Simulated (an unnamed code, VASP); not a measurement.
**One calculation of TiS2, two programs**

```xyz
3
Lattice="3.4130 0.0000 0.0000 -1.7065 2.9557 0.0000 0.0000 0.0000 6.4679" Properties=species:S:1:pos:R:3 pbc="T T T"
Ti    0.0000    0.0000    0.0000
S     0.0000    1.9705    1.4206
S     1.7065    0.9852    5.0473
```

Alike in both runs: task single point; functional PBE; k mesh 12 × 12 × 6; occupations gaussian, width 0.05 eV; non-collinear spin, spin-orbit coupling.

|  | VASP | unnamed code |
| --- | --- | --- |
| version | VASP 6.6.1 | unnamed code |
| potentials or method | VASP PAW PBE potentials, release 64 (Ti_sv, S) | plane waves, PAW |
| plane-wave cutoff (eV) | 500 | 420 |
| valence electrons in the cell | 24 | 24 |

The unnamed code gave:

```
pressure (GPa)                     : 0.0
rms of the force components (eV/Å) : 0.004
```

Which values does VASP return?

Pressure (GPa): 0.0; rms of the force components (eV/Å): 0.001.

Atom by atom the forces differ by 0.004 eV/Å (rms over components).

How long it took:

- unnamed code: 15 s of wall time on 4 threads of an Arm Neoverse V2, started by `dft run input.yaml --threads 4 --pin off --max-ram 7168MiB --backend cpu --events-out ev --progress --plain --runs-dir out`.

Each run was timed once on a host shared with other jobs, which can slow it. A run may also have computed things that aren't shown. The unnamed code was a development build. These times show the scale of the cost.
